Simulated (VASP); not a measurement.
# InAs (F-43m) in VASP: a series of runs

Runs on InAs. Level: PBEsol. Tasks: relaxation of cell and atoms, single point.

Everything below comes from runs of VASP 6.6.1. Logs are shortened: lines on timing, memory, paths and dates and some standing lists are left out, and cuts for length are marked.

## (1) The cell of the first run

The structure is cubic, space group F-43m (No. 216). Conventional cell: a = 5.877 Å, b = 5.877 Å, c = 5.877 Å, α = 90.00°, β = 90.00°, γ = 90.00°. In (site symmetry -43m) has 4 As at 2.54 Å within 3.4 Å. As (site symmetry -43m) has 4 In at 2.54 Å within 3.4 Å.

## (2) Relaxation of cell and atoms, PBEsol, target pressure 3 GPa, at which the enthalpy is minimised

The input, INCAR:

```
PREC = Accurate
ENCUT = 500
EDIFF = 1E-7
ISMEAR = 0
SIGMA = 0.01
LREAL = False
LASPH = True
NELM = 120
ALGO = Normal
ISIF = 3
LWAVE = False
LCHARG = False
GGA = PS
IBRION = 2
NSW = 70
EDIFFG = -0.004
PSTRESS = 30.0
GGA_COMPAT = False
NELMIN = 4
```

The input, KPOINTS:

```
regular mesh
0
Gamma
  10 10 10
```

The input, POSCAR:

```
InAs
1.0
    0.0000000000      2.9385323406      2.9385323406
    2.9385323406      0.0000000000      2.9385323406
    2.9385323406      2.9385323406      0.0000000000
In As
1 1
Direct
    0.0000000000      0.0000000000      0.0000000000
    0.2500000000      0.2500000000      0.2500000000
```

Potentials or basis: VASP PAW PBE potentials, release 64 (In_d, As).

On the command line:

```
> cat potpaw_PBE.64/In_d/POTCAR potpaw_PBE.64/As/POTCAR > POTCAR
> mpirun -np 1 vasp_std > vasp.out
```

OUTCAR:

```text
PREC = Accurate
   ENCUT = 500
   EDIFF = 1E-7
   ISMEAR = 0
   LREAL = False
   LASPH = True
   NELM = 120
   ISIF = 3
   GGA = PS
   IBRION = 2
   NSW = 70
   EDIFFG = -0.004
   PSTRESS = 30.0
   NELMIN = 4

 ion  position               nearest neighbor table
   1  0.000  0.000  0.000-   2 2.54   2 2.54   2 2.54   2 2.54
   2  0.250  0.250  0.250-   1 2.54   1 2.54   1 2.54   1 2.54

  LATTYP: Found a face centered cubic cell.
 ALAT       =     5.8770646812

  Lattice vectors:

 A1 = (   0.0000000000,   2.9385323406,   2.9385323406)
 A2 = (   2.9385323406,   0.0000000000,   2.9385323406)
 A3 = (   2.9385323406,   2.9385323406,   0.0000000000)

Analysis of symmetry for initial positions (statically):
=====================================================================
 Subroutine PRICEL returns:
 Original cell was already a primitive cell.

 Routine SETGRP: Setting up the symmetry group for a
 face centered cubic supercell.

 Subroutine GETGRP returns: Found 24 space group operations
 (whereof 24 operations were pure point group operations)
 out of a pool of 48 trial point group operations.

The static configuration has the point symmetry T_d .

Analysis of symmetry for dynamics (positions and initial velocities):
=====================================================================
 Subroutine PRICEL returns:
 Original cell was already a primitive cell.

 Routine SETGRP: Setting up the symmetry group for a
 face centered cubic supercell.

 Subroutine GETGRP returns: Found 24 space group operations
 (whereof 24 operations were pure point group operations)
 out of a pool of 48 trial point group operations.

The dynamic configuration has the point symmetry T_d .

 Subroutine INISYM returns: Found 24 space group operations
 (whereof 24 operations are pure point group operations),
 and found     1 'primitive' translations

----------------------------------------------------------------------------------------

                                     Primitive cell

  volume of cell :      50.7483

  direct lattice vectors                    reciprocal lattice vectors
     0.000000000  2.938532341  2.938532341    -0.170152968  0.170152968  0.170152968
     2.938532341  0.000000000  2.938532341     0.170152968 -0.170152968  0.170152968
     2.938532341  2.938532341  0.000000000     0.170152968  0.170152968 -0.170152968

  length of vectors
     4.155712290  4.155712290  4.155712290     0.294713586  0.294713586  0.294713586

  position of ions in fractional coordinates (direct lattice)
     0.000000000  0.000000000  0.000000000
     0.250000000  0.250000000  0.250000000

  ion indices of the primitive-cell ions
   primitive index   ion index
                 1           1
                 2           2

----------------------------------------------------------------------------------------

 KPOINTS: regular mesh

Automatic generation of k-mesh.
 Grid dimensions read from file:
 generate k-points for:   10   10   10

 Generating k-lattice:

  Cartesian coordinates                     Fractional coordinates (reciprocal lattice)
    -0.017015297  0.017015297  0.017015297     0.100000000  0.000000000  0.000000000
     0.017015297 -0.017015297  0.017015297     0.000000000  0.100000000  0.000000000
     0.017015297  0.017015297 -0.017015297     0.000000000  0.000000000  0.100000000

  Length of vectors
     0.029471359  0.029471359  0.029471359

  Shift w.r.t. Gamma in fractional coordinates (k-lattice)
     0.000000000  0.000000000  0.000000000

 Subroutine IBZKPT returns following result:
 ===========================================

 Found     47 irreducible k-points:

 Following reciprocal coordinates:
            Coordinates               Weight
  0.000000  0.000000  0.000000      1.000000
  0.100000  0.000000  0.000000      8.000000
  0.200000  0.000000  0.000000      8.000000
  0.300000  0.000000  0.000000      8.000000
  0.400000  0.000000  0.000000      8.000000
  0.500000  0.000000  0.000000      4.000000
[... 16 lines left out ...]
  0.300000  0.300000  0.000000      6.000000
  0.400000  0.300000  0.000000     24.000000
 [... further k-points ...]
   k-points           NKPTS =     47   k-points in BZ     NKDIM =     47   number of bands    NBANDS=     13
   number of dos      NEDOS =    301   number of ions     NIONS =      2
   total plane-waves  NPLWV =  27000
   dimension x,y,z NGX =    30 NGY =   30 NGZ =   30
   dimension x,y,z NGXF=    60 NGYF=   60 NGZF=   60
   ions per type =               1   1
   NGX,Y,Z   is equivalent  to a cutoff of  12.00, 12.00, 12.00 a.u.
   NGXF,Y,Z  is equivalent  to a cutoff of  24.00, 24.00, 24.00 a.u.
 SYSTEM =  unknown system
   PREC   = accura    normal or accurate (medium, high low for compatibility)
   ISTART =      0    job   : 0-new  1-cont  2-samecut
   ICHARG =      2    charge: 1-file 2-atom 10-const
   ISPIN  =      1    spin polarized calculation?
   LNONCOLLINEAR =      F non collinear calculations
   LSORBIT =      F    spin-orbit coupling
   LASPH  =      T    aspherical Exc in radial PAW
   ENCUT  =  500.0 eV  36.75 Ry    6.06 a.u.   7.58  7.58  7.58*2*pi/ulx,y,z
   NELM   =    120;   NELMIN=  4; NELMDL= -5     # of ELM steps
   EDIFF  = 0.1E-06   stopping-criterion for ELM
   LREAL  =      F    real-space projection
   EDIFFG = -.4E-02   stopping-criterion for IOM
   NSW    =     70    number of steps for IOM
   IBRION =      2    ionic relax: 0-MD 1-quasi-New 2-CG
   NFREE  =      1    steps in history (QN), initial steepest desc. (CG)
   ISIF   =      3    stress and relaxation
   ISYM   =      2    0-nonsym 1-usesym 2-fastsym
   POTIM  = 0.5000    time-step for ionic-motion
   TEBEG  =    0.0;   TEEND  =   0.0 temperature during run
   PSTRESS=   30.0 pullay stress
   NELECT =      18.0000    total number of electrons
   NUPDOWN=      -1.0000    fix difference up-down
   EMIN   =  10.00;   EMAX   =-10.00  energy-range for DOS
   EFERMI =   0.00;   METHOD = LEGACY
   ISMEAR =     0;   SIGMA  =   0.01  broadening in eV -4-tet -1-fermi 0-gaus
   EFERMI_NEDOS =   21; number of points for ismear=-14 and -15
   IALGO  =     38    algorithm
   IMIX   =      4    mixing-type and parameters
     AMIX     =   0.40;   BMIX     =  1.00
     AMIX_MAG =   1.60;   BMIX_MAG =  1.00
  volume/ion in A,a.u.               =      25.37       171.23
  Fermi-wavevector in a.u.,A,eV,Ry     =   1.158845  2.189899 18.271546  1.342921
  Thomas-Fermi vector in A             =   2.295443
   LORBIT       =      0    0 simple, 1 ext, 2 COOP (PROOUT), +10 PAW based schemes
   GGA     = PS    functional components
   LHFCALC =     F    Hartree Fock is set to
   AEXX    =    0.0000 exact exchange contribution
   IVDW    =     0    specifies the selected vdW correction
   LEPSILON=     F    determine dielectric tensor
   LRPA    =     F    only Hartree local field effects (RPA)
 conjugate gradient relaxation of ions
 non-spin polarized calculation
 Gauss-broadening in eV      SIGMA  =   0.01
  energy-cutoff  :      500.00
  volume of cell :       50.75
 maximum number of plane-waves:      1308
   NGX = 15   NGY = 15   NGZ = 15

--------------------------------------- Ionic step        1  -------------------------------------------

 number of electron      18.0000006 magnetization

 Free energy of the ion-electron system (eV)
  ---------------------------------------------------
  ext. energy  EPLUGINS =         0.00000000
  ---------------------------------------------------
  free energy    TOTEN  =        -8.36484307 eV

  energy without entropy =       -8.36484307  energy(sigma->0) =       -8.36484307

------------------------ aborting loop because EDIFF is reached ----------------------------------------

  FORCE on cell =-STRESS in cart. coord.  units (eV):
  Direction    XX          YY          ZZ          XY          YZ          ZX
  --------------------------------------------------------------------------------------
  -------------------------------------------------------------------------------------
  Total        2.4224998      2.4224998      2.4224998      0.0000000      0.0000000      0.0000000
  in kB       76.4808868     76.4808868     76.4808868      0.0000000      0.0000000      0.0000000
  external PRESSURE =      46.4808868 kB  Pullay stress =      30.0000000 kB
[... 23 lines left out ...]
  enthalpy is  TOTEN    =        -7.4146057292 eV   P V=        0.9502373403

--------------------------------------- Ionic step        2  -------------------------------------------

 number of electron      18.0000012 magnetization

 E-fermi :   4.1842     XC(G=0):  -9.2007

 val. band max:        4.1811062218   @ k =   0.0000   0.0000   0.0000
 cond. band min:       5.0148006973   @ k =   0.5000   0.0000   0.0000
 fundamental gap:      0.8336944755
 Fermi energy:         4.1841517269

 k-point     1 :       0.0000    0.0000    0.0000
  band No.  band energies     occupation
      1     -10.1128      2.00000
      2     -10.1128      2.00000
      3     -10.1128      2.00000
      4      -9.9927      2.00000
      5      -9.9927      2.00000
      6      -7.5863      2.00000
      7       3.8019      2.00000
      8       4.1811      1.33334
      9       4.1811      1.33334
     10       4.1811      1.33331
     11       8.0290      0.00000
     12       8.0290      0.00000
     13       8.0290      0.00000
[... 403 lines left out ...]
  enthalpy is  TOTEN    =        -7.4336803647 eV   P V=        1.0551122467

--------------------------------------- Ionic step        3  -------------------------------------------

 number of electron      17.9999988 magnetization

 Free energy of the ion-electron system (eV)
  ---------------------------------------------------
  ext. energy  EPLUGINS =         0.00000000
  ---------------------------------------------------
  free energy    TOTEN  =        -8.46525170 eV

  energy without entropy =       -8.46523627  energy(sigma->0) =       -8.46524399

 E-fermi :   4.6464     XC(G=0):  -9.3993

 val. band max:        4.6434017419   @ k =   0.0000   0.0000   0.0000
 cond. band min:       5.5737666068   @ k =   0.5000   0.0000   0.0000
 fundamental gap:      0.9303648649
 Fermi energy:         4.6464472570

 k-point     1 :       0.0000    0.0000    0.0000
  band No.  band energies     occupation
      1      -9.7476      2.00000
      2      -9.7476      2.00000
      3      -9.7476      2.00000
      4      -9.6081      2.00000
      5      -9.6081      2.00000
      6      -7.4218      2.00000
      7       4.4939      2.00000
      8       4.6434      1.33334
      9       4.6434      1.33334
     10       4.6434      1.33331
     11       8.5090      0.00000
     12       8.5090      0.00000
     13       8.5090      0.00000
[... 397 lines left out ...]
  FREE ENERGIE OF THE ION-ELECTRON SYSTEM (eV)
  ---------------------------------------------------
  free  energy   TOTEN  =        -8.4652516993 eV

  energy  without entropy=       -8.4652362731  energy(sigma->0) =       -8.46524399

  enthalpy is  TOTEN    =        -7.4570160463 eV   P V=        1.0082356530

 reached required accuracy - stopping structural energy minimisation
```

It took 2.5 min on 1 thread of Intel Xeon 8481C, shared host; peak memory 0.19 GiB.

What came out:

```
Free energy                                                : -8.4653 eV
Relaxed volume                                             : 26.92 Å³/atom
Relaxed cell                                               : a = 4.239 Å, b = 4.239 Å, c = 4.239 Å, α = 60.00°, β = 60.00°, γ = 60.00°
Space group after relaxing (to 0.1 Å)                      : F-43m (No. 216)
Energy change on relaxing (the run minimises the enthalpy) : -50.2 meV/atom
Ionic steps                                                : 3
Pressure after relaxing                                    : 3.0 GPa
Band gap on the k mesh                                     : zero (filled and empty bands touch)
```

The path:
```
step  energy change (eV)  largest force (eV/Å)  pressure (GPa)  volume (Å³)
   1              0.0000                0.0000            7.65        50.75
   2             -0.1239                0.0000            0.15        56.35
   3             -0.1004                0.0000            2.99        53.85
```

Final structure:
```xyz
2
Lattice="0.0000 2.9971 2.9971 2.9971 0.0000 2.9971 2.9971 2.9971 0.0000" Properties=species:S:1:pos:R:3 pbc="T T T"
In    0.0000    0.0000    0.0000
As    1.4986    1.4986    1.4986
```

Caveat: the cell is relaxed towards a set pressure, so the run minimises the enthalpy, not the energy; semilocal functionals underestimate gaps, and a narrow one can read as zero; the PAW data sets were made with another functional, which shifts forces and pressure a little; spin-orbit coupling is left out, which moves the levels of the heavy elements.

## (3) Single point, PBEsol

The input, INCAR:

```
  PREC = Accurate
  ENCUT = 500
  EDIFF = 1E-6
  ISMEAR = 0
  SIGMA = 0.02
  LREAL = False
  LASPH = True
  NELM = 120
  ALGO = Normal
  ISIF = 2
  LWAVE = False
  LCHARG = False
  GGA = PS
  NBANDS = 16
  GGA_COMPAT = False
```

KPOINTS is that of step 2.

POSCAR is that of step 2.

Potentials or basis: VASP PAW PBE potentials, release 64 (In_d, As).

On the command line:

```
> cat potpaw_PBE.64/In_d/POTCAR potpaw_PBE.64/As/POTCAR > POTCAR
> mpirun -np 1 vasp_std > vasp.out
```

It took 26 s on 1 thread of Intel Xeon 8481C, shared host; peak memory 0.19 GiB.

The run converged. Its results:

| Item | Value |
| --- | --- |
| Free energy | -8.3648 eV |
| Pressure | 7.6 GPa |
| Band gap on the k mesh | 0.15 eV |

Levels at points of the mesh, in eV from the valence-band top:
| k point | band 6 | band 7 | band 8 | band 9 | band 10 | band 11 | band 12 | band 13 |
| --- | --- | --- | --- | --- | --- | --- | --- | --- |
| (0.00, 0.00, 0.00) | -12.49 | 0.00 | 0.00 | 0.00 | 0.15 | 3.88 | 3.88 | 3.88 |
| (0.50, 0.00, 0.00) | -10.71 | -6.29 | -1.13 | -1.13 | 1.06 | 4.66 | 4.66 | 6.78 |
| (0.50, 0.50, 0.00) | -10.07 | -6.28 | -2.65 | -2.65 | 1.28 | 1.97 | 9.65 | 9.82 |

Caveat: the cell stands under pressure; semilocal functionals underestimate gaps, and a narrow one can read as zero; the PAW data sets were made with another functional, which shifts forces and pressure a little; spin-orbit coupling is left out, which moves the levels of the heavy elements.

The gap in the log of VASP goes by the Fermi energy; the results here count the filled bands.